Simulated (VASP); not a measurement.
# TiN (Fm-3m) in VASP: notebook

TiN is run at these levels: LDA; tasks: relaxation of cell and atoms, single point.

Program: VASP 6.6.1. These are calculated values, not measurements. Logs are shortened: lines on timing, memory, paths and dates and some standing lists are left out, and cuts for length are marked.

## 1. The cell of the first run

It takes space group Fm-3m (No. 225, cubic). The conventional cell has a = 4.173 Å, b = 4.173 Å, c = 4.173 Å, α = 90.00°, β = 90.00°, γ = 90.00°. Within 2.8 Å of Ti (site symmetry m-3m) lie 6 N at 2.09 Å. Within 2.8 Å of N (site symmetry m-3m) lie 6 Ti at 2.09 Å.

## 2. Relaxation of cell and atoms, LDA

The input, INCAR:

```
SYSTEM = TiN
PREC = Accurate
ENCUT = 600
EDIFF = 1E-7
ISMEAR = 0
SIGMA = 0.1
LREAL = .FALSE.
LASPH = .TRUE.
NELM = 120
ALGO = Normal
ISIF = 3
LWAVE = .FALSE.
LCHARG = .FALSE.
IBRION = 2
NSW = 100
EDIFFG = -0.002
GGA_COMPAT = .FALSE.
NELMIN = 4
```

The input, KPOINTS:

```
regular mesh
0
G
  18 18 18
  0 0 0
```

The input, POSCAR:

```
TiN
1.0
    0.0000000000      2.0864398399      2.0864398399
    2.0864398399      0.0000000000      2.0864398399
    2.0864398399      2.0864398399      0.0000000000
Ti N
1 1
Direct
    0.0000000000      0.0000000000      0.0000000000
    0.5000000000      0.5000000000      0.5000000000
```

Potentials or basis: VASP PAW LDA potentials, release 64 (Ti_sv, N).

Run with:

```
> cat potpaw_LDA.64/Ti_sv/POTCAR potpaw_LDA.64/N/POTCAR > POTCAR
> mpirun -np 1 vasp_std > vasp.out
```

OUTCAR:

```text
SYSTEM = TiN
   PREC = Accurate
   ENCUT = 600
   EDIFF = 1E-7
   ISMEAR = 0
   LREAL = .FALSE.
   LASPH = .TRUE.
   NELM = 120
   ISIF = 3
   IBRION = 2
   NSW = 100
   EDIFFG = -0.002
   NELMIN = 4

 ion  position               nearest neighbor table
   1  0.000  0.000  0.000-   2 2.09   2 2.09   2 2.09   2 2.09   2 2.09   2 2.09
   2  0.500  0.500  0.500-   1 2.09   1 2.09   1 2.09   1 2.09   1 2.09   1 2.09

  LATTYP: Found a face centered cubic cell.
 ALAT       =     4.1728796798

  Lattice vectors:

 A1 = (   0.0000000000,   2.0864398399,   2.0864398399)
 A2 = (   2.0864398399,   0.0000000000,   2.0864398399)
 A3 = (   2.0864398399,   2.0864398399,   0.0000000000)

Analysis of symmetry for initial positions (statically):
=====================================================================
 Subroutine PRICEL returns:
 Original cell was already a primitive cell.

 Routine SETGRP: Setting up the symmetry group for a
 face centered cubic supercell.

 Subroutine GETGRP returns: Found 48 space group operations
 (whereof 48 operations were pure point group operations)
 out of a pool of 48 trial point group operations.

The static configuration has the point symmetry O_h .

Analysis of symmetry for dynamics (positions and initial velocities):
=====================================================================
 Subroutine PRICEL returns:
 Original cell was already a primitive cell.

 Routine SETGRP: Setting up the symmetry group for a
 face centered cubic supercell.

 Subroutine GETGRP returns: Found 48 space group operations
 (whereof 48 operations were pure point group operations)
 out of a pool of 48 trial point group operations.

The dynamic configuration has the point symmetry O_h .

 Subroutine INISYM returns: Found 48 space group operations
 (whereof 48 operations are pure point group operations),
 and found     1 'primitive' translations

----------------------------------------------------------------------------------------

                                     Primitive cell

  volume of cell :      18.1655

  direct lattice vectors                    reciprocal lattice vectors
     0.000000000  2.086439840  2.086439840    -0.239642663  0.239642663  0.239642663
     2.086439840  0.000000000  2.086439840     0.239642663 -0.239642663  0.239642663
     2.086439840  2.086439840  0.000000000     0.239642663  0.239642663 -0.239642663

  length of vectors
     2.950671519  2.950671519  2.950671519     0.415073268  0.415073268  0.415073268

[... 102 lines left out ...]
  Fermi-wavevector in a.u.,A,eV,Ry     =   1.601309  3.026036 34.887951  2.564192
  Thomas-Fermi vector in A             =   2.698308
   LORBIT       =      0    0 simple, 1 ext, 2 COOP (PROOUT), +10 PAW based schemes
   GGA     = CA    functional components
   LHFCALC =     F    Hartree Fock is set to
   AEXX    =    0.0000 exact exchange contribution
   IVDW    =     0    specifies the selected vdW correction
   LEPSILON=     F    determine dielectric tensor
   LRPA    =     F    only Hartree local field effects (RPA)
 conjugate gradient relaxation of ions
 non-spin polarized calculation
 Gauss-broadening in eV      SIGMA  =   0.10
  energy-cutoff  :      600.00
  volume of cell :       18.17
 maximum number of plane-waves:       620
   NGX = 11   NGY = 11   NGZ = 11

--------------------------------------- Ionic step        1  -------------------------------------------

 number of electron      16.9999996 magnetization

 Free energy of the ion-electron system (eV)
  ---------------------------------------------------
  ext. energy  EPLUGINS =         0.00000000
  ---------------------------------------------------
  free energy    TOTEN  =       -21.67374423 eV

  energy without entropy =      -21.66988962  energy(sigma->0) =      -21.67181693

------------------------ aborting loop because EDIFF is reached ----------------------------------------

  FORCE on cell =-STRESS in cart. coord.  units (eV):
  Direction    XX          YY          ZZ          XY          YZ          ZX
  --------------------------------------------------------------------------------------
  -------------------------------------------------------------------------------------
  Total        0.0814047      0.0814047      0.0814047      0.0000000      0.0000000     -0.0000000
  in kB        7.1797990      7.1797990      7.1797990      0.0000000      0.0000000     -0.0000000
  external PRESSURE =       7.1797990 kB  Pullay stress =       0.0000000 kB
[... 59 lines left out ...]
--------------------------------------- Ionic step        3  -------------------------------------------

 number of electron      16.9999996 magnetization

 Free energy of the ion-electron system (eV)
  ---------------------------------------------------
  ext. energy  EPLUGINS =         0.00000000
  ---------------------------------------------------
  free energy    TOTEN  =       -21.67383587 eV

  energy without entropy =      -21.66996786  energy(sigma->0) =      -21.67190187

 E-fermi :  11.8170     XC(G=0): -13.6302

 val. band max:       11.7818459509   @ k =   0.5000   0.2222   0.0000
 cond. band min:      11.8240721238   @ k =   0.1111   0.0556   0.0000
 fundamental gap:      0.0422261729
 Fermi energy:        11.8170258591

 k-point     1 :       0.0000    0.0000    0.0000
  band No.  band energies     occupation
      1     -45.2538      2.00000
      2     -21.5722      2.00000
      3     -21.5722      2.00000
      4     -21.5722      2.00000
      5      -5.2905      2.00000
      6       9.7672      2.00000
      7       9.7672      2.00000
      8       9.7672      2.00000
      9      11.1377      2.00000
     10      11.1377      2.00000
     11      11.1377      2.00000
     12      12.4231      0.00000
[... 331 lines left out ...]
 k-point    24 :      -0.2222    0.0556    0.0000
  band No.  band energies     occupation
      1     -45.1918      2.00000
      2     -21.9592      2.00000
      3     -21.6305      2.00000
      4     -21.5934      2.00000
      5      -4.1441      2.00000
      6       6.2145      2.00000
      7       7.2388      2.00000
      8       7.5772      2.00000
      9      12.0551      0.00076
     10      12.2967      0.00000
     11      12.8186      0.00000
     12      14.9700      0.00000

 [... further k-points ...]

------------------------ aborting loop because EDIFF is reached ----------------------------------------

  FORCE on cell =-STRESS in cart. coord.  units (eV):
  Direction    XX          YY          ZZ          XY          YZ          ZX
  --------------------------------------------------------------------------------------
  -------------------------------------------------------------------------------------
  Total       -0.0017364     -0.0017364     -0.0017364     -0.0000000     -0.0000000      0.0000000
  in kB       -0.1528095     -0.1528095     -0.1528095     -0.0000000     -0.0000000      0.0000000
  external PRESSURE =      -0.1528095 kB  Pullay stress =       0.0000000 kB
[... 17 lines left out ...]
  FREE ENERGIE OF THE ION-ELECTRON SYSTEM (eV)
  ---------------------------------------------------
  free  energy   TOTEN  =       -21.6738358707 eV

  energy  without entropy=      -21.6699678634  energy(sigma->0) =      -21.67190187

 reached required accuracy - stopping structural energy minimisation
```

OSZICAR:

```text
N       E                     dE             d eps       ncg     rms          rms(c)
DAV:   1     0.149422457192E+03    0.14942E+03   -0.97361E+03  4688   0.187E+03
DAV:   2    -0.134301024667E+02   -0.16285E+03   -0.15599E+03  4896   0.439E+02
DAV:   3    -0.260305918303E+02   -0.12600E+02   -0.12268E+02  5700   0.118E+02
[... 30 lines left out ...]
DAV:   4    -0.216737786099E+02   -0.11764E-04   -0.40963E-04  5324   0.235E-01    0.306E-02
DAV:   5    -0.216738046732E+02   -0.26063E-04   -0.43797E-05  6752   0.648E-02    0.210E-02
DAV:   6    -0.216738227837E+02   -0.18111E-04   -0.18472E-05  5372   0.336E-02    0.194E-02
DAV:   7    -0.216738355228E+02   -0.12739E-04   -0.27717E-05  7484   0.485E-02    0.154E-03
DAV:   8    -0.216738358775E+02   -0.35468E-06   -0.10634E-06  6384   0.945E-03    0.166E-03
DAV:   9    -0.216738358707E+02    0.67887E-08   -0.48321E-08  2940   0.264E-03
   3 F= -.21673836E+02 E0= -.21671902E+02  d E =-.916398E-04
```

Wall time 82 s (1 thread of Intel Xeon (Emerald Rapids), shared host); peak memory 0.18 GiB.

What came out:

```yaml
Free_energy: -21.6738 eV
Relaxed_volume: 9.10 Å³/atom
Relaxed_cell: a = 2.953 Å, b = 2.953 Å, c = 2.953 Å, α = 60.00°, β = 60.00°, γ = 60.00°
Space_group_after_relaxing_to_0.1_Å: Fm-3m (No. 225)
Energy_gained_by_relaxing: 0.0 meV/atom
Ionic_steps: 3
Pressure_after_relaxing: 0.0 GPa
Band_gap_on_the_k_mesh: zero (an odd number of electrons rules out a gap without spin polarisation)
```

Final structure:
```
Ti N
1.0
     0.00000    2.08798    2.08798
     2.08798    0.00000    2.08798
     2.08798    2.08798    0.00000
Ti N
1 1
Direct
  0.00000 0.00000 0.00000
  0.50000 0.50000 0.50000
```

Caveat: an odd number of electrons without spin polarisation forces a metal; a magnetic or distorted state may lie lower.

(Part 1 of 3 ends here.)

The gap in the log of VASP goes by the Fermi energy; the results here count the filled bands.